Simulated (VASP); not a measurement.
# ZnS (Cm) in VASP: single point with LDA

Aim: the single point of ZnS with LDA.

Program: VASP 6.6.1. These are calculated values, not measurements. Logs are shortened: lines on timing, memory, paths and dates and some standing lists are left out, and cuts for length are marked.

## 1. The cell of the first run

Symmetry: Cm, No. 8, monoclinic system. Conventional cell: a = 6.625 Å, b = 3.825 Å, c = 9.938 Å, α = 90.00°, β = 109.47°, γ = 90.00°. Within 3.1 Å of Zn (site symmetry m) lie 5 S at 2.34 to 3.02 Å. Within 3.1 Å of Zn (site symmetry m) lie 4 S at 2.34 Å. Within 3.1 Å of Zn (site symmetry m) lie 4 S at 2.34 Å. S (site symmetry m) has 5 Zn at 2.34 to 3.02 Å within 3.1 Å. Within 3.1 Å of S (site symmetry m) lie 4 Zn at 2.34 Å. Within 3.1 Å of S (site symmetry m) lie 4 Zn at 2.34 Å.

## 2. Single point, LDA (the part above a cut slid along it)

Contents of INCAR:

```
PREC     = Accurate       # precision mode
ENCUT    = 520            # plane-wave cutoff, eV
EDIFF    = 1E-6           # SCF threshold, eV
ISMEAR   = 0              # smearing method
SIGMA    = 0.05           # smearing width, eV
LREAL    = F              # projectors in reciprocal space
LASPH    = T              # aspherical terms in the spheres
NELM     = 100            # most SCF steps
ALGO     = Normal         # electronic algorithm
ISIF     = 2              # what is computed and relaxed
LWAVE    = F              # write WAVECAR
LCHARG   = T              # write CHGCAR
LELF     = T              # ELF
LVHAR    = T            
NBANDS   = 36             # bands
ISYM     = 0
```

Contents of KPOINTS:

```
Automatic mesh
0
Gamma
  8 8 3
```

Contents of POSCAR:

```
ZnS
1.0
    2.7046500000     -2.7046500000      0.0000000000
    2.7046500000      0.0000000000     -2.7046500000
    6.7616250000      4.0569750000      5.4093000000
Zn S
3 3
Direct
    0.6041500000      0.6666666667      0.1250333333
   -0.3958500000      0.0000000000      0.7917000000
    0.1041500000      0.3333333333      0.4583666667
    0.2291500000      0.6666666667      0.8750333333
    0.7291500000      1.0000000000      0.5417000000
    0.2291500000      0.3333333333      0.2083666667
```

Potentials or basis: VASP PAW LDA potentials, release 64 (Zn, S).

On the command line:

```
> cat potpaw_LDA.64/Zn/POTCAR potpaw_LDA.64/S/POTCAR > POTCAR
> mpirun -np 1 vasp_std > vasp.out
```

OUTCAR:

```text
PREC = Accurate
   ENCUT = 520
   EDIFF = 1E-6
   ISMEAR = 0
   LREAL = F
   LASPH = T
   NELM = 100
   ISIF = 2
   ISYM = 0

 ion  position               nearest neighbor table
   1  0.604  0.667  0.125-   6 2.34   6 2.34   6 2.34
   2  0.604  0.000  0.792-   4 2.34   4 2.34   5 2.34   4 2.34
   3  0.104  0.333  0.458-   5 2.34   5 2.34   5 2.34   6 2.34
   4  0.229  0.667  0.875-   2 2.34   2 2.34   2 2.34
   5  0.729  0.000  0.542-   3 2.34   3 2.34   3 2.34   2 2.34
   6  0.229  0.333  0.208-   1 2.34   3 2.34   1 2.34   1 2.34

IMPORTANT INFORMATION: All symmetrisations will be switched off!
NOSYMM: (Re-)initialisation of all symmetry stuff for point group C_1.

----------------------------------------------------------------------------------------

                                     Primitive cell

  volume of cell :     118.7092

  direct lattice vectors                    reciprocal lattice vectors
     2.704650000 -2.704650000  0.000000000     0.092433402 -0.277300205  0.092433402
     2.704650000  0.000000000 -2.704650000     0.123244536  0.123244536 -0.246489071
     6.761625000  4.056975000  5.409300000     0.061622268  0.061622268  0.061622268

  length of vectors
     3.824952711  3.824952711  9.562381779     0.306566912  0.301886226  0.106732899

  position of ions in fractional coordinates (direct lattice)
     0.604150000  0.666666667  0.125033333
     0.604150000  1.000000000  0.791700000
     0.104150000  0.333333333  0.458366667
     0.229150000  0.666666667  0.875033333
     0.729150000  1.000000000  0.541700000
     0.229150000  0.333333333  0.208366667

  ion indices of the primitive-cell ions
   primitive index   ion index
                 1           1
                 2           2
                 3           3
                 4           4
                 5           5
                 6           6

----------------------------------------------------------------------------------------

 KPOINTS: Automatic mesh

Automatic generation of k-mesh.
 Grid dimensions read from file:
 generate k-points for:    8    8    3

 Generating k-lattice:

  Cartesian coordinates                     Fractional coordinates (reciprocal lattice)
     0.011554175 -0.034662526  0.011554175     0.125000000  0.000000000  0.000000000
     0.015405567  0.015405567 -0.030811134     0.000000000  0.125000000 -0.000000000
     0.020540756  0.020540756  0.020540756     0.000000000  0.000000000  0.333333333

  Length of vectors
     0.038320864  0.037735778  0.035577633

  Shift w.r.t. Gamma in fractional coordinates (k-lattice)
     0.000000000  0.000000000  0.000000000

 -----------------------------------------------------------------------------
|                                                                             |
|           W    W    AA    RRRRR   N    N  II  N    N   GGGG   !!!           |
|           W    W   A  A   R    R  NN   N  II  NN   N  G    G  !!!           |
|           W    W  A    A  R    R  N N  N  II  N N  N  G       !!!           |
|           W WW W  AAAAAA  RRRRR   N  N N  II  N  N N  G  GGG   !            |
|           WW  WW  A    A  R   R   N   NN  II  N   NN  G    G                |
|           W    W  A    A  R    R  N    N  II  N    N   GGGG   !!!           |
|                                                                             |
|     Your reciprocal lattice and k-lattice belong to different lattice       |
|     classes:                                                                |
|                                                                             |
|        The reciprocal lattice is body-centered orthorhombic,                |
|        whereas your k-lattice is base-centered monoclinic.                  |
|                                                                             |
|     Results are often still useful ...                                      |
|                                                                             |
 -----------------------------------------------------------------------------

 WARNING: IBZKPT: internal override: KBLOWUP is changed to .FALSE.
      ... skipping the blow-up phase ...

 Subroutine IBZKPT returns following result:
 ===========================================

 Found     98 irreducible k-points:

 Following reciprocal coordinates:
            Coordinates               Weight
  0.000000  0.000000  0.000000      1.000000
  0.125000  0.000000 -0.000000      2.000000
  0.250000  0.000000 -0.000000      2.000000
  0.375000  0.000000  0.000000      2.000000
  0.500000  0.000000 -0.000000      1.000000
  0.000000  0.125000  0.000000      2.000000
[... 16 lines left out ...]
  0.125000  0.375000  0.000000      2.000000
  0.250000  0.375000  0.000000      2.000000
 [... further k-points ...]
   k-points           NKPTS =     98   k-points in BZ     NKDIM =     98   number of bands    NBANDS=     36
   number of dos      NEDOS =    301   number of ions     NIONS =      6
   total plane-waves  NPLWV =  56448
   dimension x,y,z NGX =    28 NGY =   28 NGZ =   72
   dimension x,y,z NGXF=    56 NGYF=   56 NGZF=  144
   ions per type =               3   3
   NGX,Y,Z   is equivalent  to a cutoff of  12.17, 12.17, 12.52 a.u.
   NGXF,Y,Z  is equivalent  to a cutoff of  24.34, 24.34, 25.03 a.u.
 SYSTEM =  unknown system
   PREC   = accura    normal or accurate (medium, high low for compatibility)
   ISTART =      0    job   : 0-new  1-cont  2-samecut
   ICHARG =      2    charge: 1-file 2-atom 10-const
   ISPIN  =      1    spin polarized calculation?
   LNONCOLLINEAR =      F non collinear calculations
   LSORBIT =      F    spin-orbit coupling
   LASPH  =      T    aspherical Exc in radial PAW
   ENCUT  =  520.0 eV  38.22 Ry    6.18 a.u.   7.11  7.11 17.78*2*pi/ulx,y,z
   NELM   =    100;   NELMIN=  2; NELMDL= -5     # of ELM steps
   EDIFF  = 0.1E-05   stopping-criterion for ELM
   LREAL  =      F    real-space projection
   EDIFFG = 0.1E-04   stopping-criterion for IOM
   NSW    =      0    number of steps for IOM
   IBRION =     -1    ionic relax: 0-MD 1-quasi-New 2-CG
   NFREE  =      0    steps in history (QN), initial steepest desc. (CG)
   ISIF   =      2    stress and relaxation
   ISYM   =      0    0-nonsym 1-usesym 2-fastsym
   POTIM  = 0.5000    time-step for ionic-motion
   TEBEG  =    0.0;   TEEND  =   0.0 temperature during run
   PSTRESS=    0.0 pullay stress
   NELECT =      54.0000    total number of electrons
   NUPDOWN=      -1.0000    fix difference up-down
   EMIN   =  10.00;   EMAX   =-10.00  energy-range for DOS
   EFERMI =   0.00;   METHOD = LEGACY
   ISMEAR =     0;   SIGMA  =   0.05  broadening in eV -4-tet -1-fermi 0-gaus
   EFERMI_NEDOS =   21; number of points for ismear=-14 and -15
   IALGO  =     38    algorithm
   IMIX   =      4    mixing-type and parameters
     AMIX     =   0.40;   BMIX     =  1.00
     AMIX_MAG =   1.60;   BMIX_MAG =  1.00
  volume/ion in A,a.u.               =      19.78       133.51
  Fermi-wavevector in a.u.,A,eV,Ry     =   1.259055  2.379268 21.568210  1.585219
  Thomas-Fermi vector in A             =   2.392634
   LORBIT       =      0    0 simple, 1 ext, 2 COOP (PROOUT), +10 PAW based schemes
   GGA     = CA    functional components
   LHFCALC =     F    Hartree Fock is set to
   AEXX    =    0.0000 exact exchange contribution
   IVDW    =     0    specifies the selected vdW correction
   LEPSILON=     F    determine dielectric tensor
   LRPA    =     F    only Hartree local field effects (RPA)
 non-spin polarized calculation
 Gauss-broadening in eV      SIGMA  =   0.05
  energy-cutoff  :      520.00
  volume of cell :      118.71
 maximum number of plane-waves:      3216
   NGX = 15   NGY = 15   NGZ = 35

 number of electron      53.9999987 magnetization

 Free energy of the ion-electron system (eV)
  ---------------------------------------------------
  ext. energy  EPLUGINS =         0.00000000
  ---------------------------------------------------
  free energy    TOTEN  =       -23.72854920 eV

  energy without entropy =      -23.72854920  energy(sigma->0) =      -23.72854920

 E-fermi :   2.4317     XC(G=0): -10.0636

 val. band max:        2.1951542400   @ k =   0.0000   0.0000   0.0000
 cond. band min:       3.3335585255   @ k =   0.0000   0.0000   0.0000
 fundamental gap:      1.1384042855
 Fermi energy:         2.4317000782

 k-point     1 :       0.0000    0.0000    0.0000
  band No.  band energies     occupation
      1     -11.2497      2.00000
      2     -10.5707      2.00000
      3     -10.1155      2.00000
      4      -4.8969      2.00000
      5      -4.8867      2.00000
      6      -4.7791      2.00000
[... 28 lines left out ...]
     35       8.6437      0.00000
     36       8.6527      0.00000

 k-point     2 :       0.1250    0.0000   -0.0000
  band No.  band energies     occupation
      1     -11.1476      2.00000
      2     -10.4979      2.00000
      3     -10.0262      2.00000
      4      -4.8907      2.00000
      5      -4.8691      2.00000
      6      -4.7616      2.00000
[... 28 lines left out ...]
     35       8.7500      0.00000
     36       8.9365      0.00000

 k-point     3 :       0.2500    0.0000   -0.0000
  band No.  band energies     occupation
      1     -10.8808      2.00000
      2     -10.3094      2.00000
      3      -9.8021      2.00000
      4      -4.8767      2.00000
      5      -4.8137      2.00000
      6      -4.7080      2.00000
[... 28 lines left out ...]
     35       9.2714      0.00000
     36       9.4492      0.00000
[... 742 lines left out ...]
 k-point    23 :       0.1250    0.3750    0.0000
  band No.  band energies     occupation
      1     -10.6769      2.00000
      2     -10.1572      2.00000
      3      -9.6546      2.00000
      4      -4.8287      2.00000
      5      -4.7808      2.00000
      6      -4.6691      2.00000
[... 28 lines left out ...]
     35       9.0222      0.00000
     36       9.7013      0.00000

 k-point    24 :       0.2500    0.3750    0.0000
  band No.  band energies     occupation
      1     -10.6760      2.00000
      2     -10.1575      2.00000
      3      -9.6470      2.00000
      4      -4.8284      2.00000
      5      -4.7851      2.00000
      6      -4.6617      2.00000
[... 28 lines left out ...]
     35       9.0686      0.00000
     36       9.4238      0.00000

 [... further k-points ...]
[... 5 lines left out ...]
  --------------------------------------------------------------------------------------
  -------------------------------------------------------------------------------------
  Total       -4.6080115     -4.6083645     -2.3428435      0.8155571      0.6489195      0.6490882
  in kB      -62.1927370    -62.1975010    -31.6205480     11.0072923      8.7582420      8.7605189
  external PRESSURE =     -52.0035953 kB  Pullay stress =       0.0000000 kB

 VOLUME and BASIS-vectors are now :
 -----------------------------------------------------------------------------
  energy-cutoff  :      520.00
  volume of cell :      118.71
      direct lattice vectors                 reciprocal lattice vectors
     2.704650000 -2.704650000  0.000000000     0.092433402 -0.277300205  0.092433402
     2.704650000  0.000000000 -2.704650000     0.123244536  0.123244536 -0.246489071
     6.761625000  4.056975000  5.409300000     0.061622268  0.061622268  0.061622268

 POSITION                                       TOTAL-FORCE (eV/Angst)
 -----------------------------------------------------------------------------------
      4.28254     -1.12676     -1.12676         0.083824      0.084100     -0.014051
      6.98719      1.57789      4.28254         0.047209      0.046143     -0.137498
      4.28254      1.57789      1.57789         0.113445      0.113409      0.175754
      8.33952      2.93022      2.93022         0.084250      0.084429     -0.000455
      5.63487      0.22557      2.93022        -0.145645     -0.145412     -0.121690
      2.93022      0.22557      0.22557        -0.183083     -0.182669      0.097939
 -----------------------------------------------------------------------------------
    total drift:                                0.000543     -0.001206      0.000569

  FREE ENERGIE OF THE ION-ELECTRON SYSTEM (eV)
  ---------------------------------------------------
  free  energy   TOTEN  =       -23.7285492011 eV

  energy  without entropy=      -23.7285492011  energy(sigma->0) =      -23.72854920
```

It took 2.4 min on 1 thread of Intel Xeon 6975P-C (Granite Rapids), shared host; peak memory 0.41 GiB.

Results:

```yaml
Free_energy: -23.7285 eV
Pressure: -5.2 GPa
Largest_force: 0.277 eV/Å
Band_gap_on_the_k_mesh: 1.14 eV
```

Forces on the atoms (eV/Å):
```
Zn   0.084  0.084 -0.014
Zn   0.047  0.046 -0.137
Zn   0.113  0.113  0.176
S    0.084  0.084  0.000
S   -0.146 -0.145 -0.122
S   -0.183 -0.183  0.098
```

Levels at points of the mesh, in eV from the valence-band top:
| k point | band 24 | band 25 | band 26 | band 27 | band 28 | band 29 | band 30 | band 31 |
| --- | --- | --- | --- | --- | --- | --- | --- | --- |
| (0.00, 0.00, 0.00) | -0.63 | -0.34 | -0.24 | 0.00 | 1.14 | 2.80 | 3.12 | 5.83 |
| (0.50, 0.00, 0.00) | -1.95 | -1.78 | -1.31 | -1.08 | 1.67 | 3.33 | 3.64 | 4.37 |
| (0.00, 0.50, 0.00) | -2.18 | -2.06 | -1.45 | -1.12 | 2.09 | 3.03 | 3.84 | 4.00 |
| (0.50, 0.50, 0.00) | -2.41 | -1.87 | -1.29 | -0.68 | 2.35 | 3.09 | 3.60 | 4.06 |

Caveat: the cell differs from its parent crystal (the part above a cut slid along it); the cell stands under tension.
